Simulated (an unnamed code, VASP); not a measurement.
**Two plane-wave programs on HfH2**

```
Hf H
1.0
    -1.83581    1.83581    1.95660
     1.83581   -1.83581    1.95660
     1.83581    1.83581   -1.95660
Hf H
1 2
Direct
  0.00000 0.00000 0.00000
  0.75000 0.25000 0.50000
  0.25000 0.75000 0.50000
```

Alike in both runs: task single point; functional LDA; k mesh 22 × 22 × 22; occupations gaussian, width 0.15 eV; no spin polarisation.

|  | VASP | unnamed code |
| --- | --- | --- |
| version | VASP 6.6.1 | unnamed code |
| potentials or method | VASP PAW LDA potentials, release 64 (Hf_pv, H) | scalar-relativistic, plane waves, PAW |
| plane-wave cutoff (eV) | 520 | 420 |
| valence electrons in the cell | 12 | 28 |

|  | VASP | unnamed code | unnamed code less VASP |
| --- | --- | --- | --- |
| gap on the k mesh at the Fermi level (eV) | none | none | - |
| pressure (GPa) | -10.6 | -10.5 | +0.10 |
| traceless stress, the component that is largest in VASP (GPa) | 10.01 | 9.98 | -0.032 |

LDA's correlation is that of Perdew and Zunger in VASP and of Perdew and Wang (1992) in the unnamed code. A gap of «none» marks a metal or a gap that the smearing closes. VASP's potentials hold 12 valence electrons a cell and the unnamed code's 28, so a difference there can come from the potentials and not from the codes.

Spin-orbit coupling is off throughout.
